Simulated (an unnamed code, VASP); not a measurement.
## One calculation of Cu2H3, two programs

The input INCAR:

```
SYSTEM = Cu2H3
  PREC = Accurate
  ENCUT = 520
  EDIFF = 1E-6
  ISMEAR = 0
  SIGMA = 0.1
  LREAL = .FALSE.
  LASPH = .TRUE.
  NELM = 60
  ALGO = Normal
  ISIF = 2
  LWAVE = .FALSE.
  LCHARG = .FALSE.
  GGA = PE
  NBANDS = 20
```

Contents of KPOINTS:

```
Automatic mesh
0
G
  6 6 4
  0 0 0
```

Contents of POSCAR:

```
Cu2H3
1.0
    3.1121763100      0.0000000000      0.0000000000
    0.0000000000      3.1121763100      0.0000000000
    0.0000000000      0.0000000000      4.5838586200
Cu H
2 3
Direct
    0.0000000000      0.0000000000      0.7211286400
    0.5000000000      0.5000000000      0.2898103300
    0.5000000000      0.0000000000      0.9934612500
    0.0000000000      0.5000000000      0.9934612500
    0.0000000000      0.0000000000      0.2721384500
```

Input for the unnamed code:

```yaml
crystal:
  lattice:
    - [3.11217631, 0.0, 0.0]
    - [0.0, 3.11217631, 0.0]
    - [0.0, 0.0, 4.58385862]
  atoms:
    - { symbol: Cu, position: [0.0, 0.0, 0.72112864] }
    - { symbol: Cu, position: [0.5, 0.5, 0.28981033] }
    - { symbol: H, position: [0.5, 0.0, 0.99346125] }
    - { symbol: H, position: [0.0, 0.5, 0.99346125] }
    - { symbol: H, position: [0.0, 0.0, 0.27213845] }
basis:
  ecutwfc: 420
kpoints:
  mp_grid: { grid: [6, 6, 4] }
hamiltonian:
  xc: pbe
scf:
  occupations: { method: gaussian, width: 0.1 }
  lower_state_search: "off"
output:
  forces: true
  stress: true
  eigenvalues: true
```

Change from the starting cell: species swapped into the Cu3Te2 type (P4mm, No. 99).

Alike in both runs: task single point; functional PBE; k mesh 6 × 6 × 4; occupations gaussian, width 0.1 eV; no spin polarisation.

|  | VASP | unnamed code |
| --- | --- | --- |
| version | VASP 6.6.1 | unnamed code |
| potentials or method | VASP PAW PBE potentials, release 64 (Cu, H) | scalar-relativistic, plane waves, PAW |
| plane-wave cutoff (eV) | 520 | 420 |
| valence electrons in the cell | 25 | 41 |

The unnamed code gave:

```
gap on the k mesh at the Fermi level (eV)                     : none
pressure (GPa)                                                : -17.2
traceless stress, the component that is largest in VASP (GPa) : -2.88
rms of the force components (eV/Å)                            : 0.475
```

Estimate VASP's values.

gap on the k mesh at the Fermi level (eV): none; pressure (GPa): -17.1; traceless stress, the component that is largest in VASP (GPa): -2.92; rms of the force components (eV/Å): 0.474.

Atom by atom the forces differ by 0.006 eV/Å (rms over components). A gap of «none» marks a metal or a gap that the smearing closes. With one functional, cell and mesh, what is left measures potentials, basis and numerics. VASP's potentials hold 25 valence electrons a cell and the unnamed code's 41, so a difference there can come from the potentials and not from the codes.

Cost of the runs:

|  | unnamed code | VASP |
| --- | --- | --- |
| wall time | 2.5 s | not given |
| run on | 1 thread | 1 core |
| processor | Arm Neoverse V2 | Intel Xeon Platinum 8259CL (Skylake/Cascade Lake) |
| launch command | `dft run input.yaml --threads 1 --pin off --max-ram 2560MiB --backend cpu --events-out ev --progress --plain --runs-dir out` | `mpirun -np 1 vasp_std > vasp.out` |

Each run was timed once on a host shared with other jobs, which can slow it. A run may also have computed things that aren't shown. The unnamed code was a development build. These times show the scale of the cost.
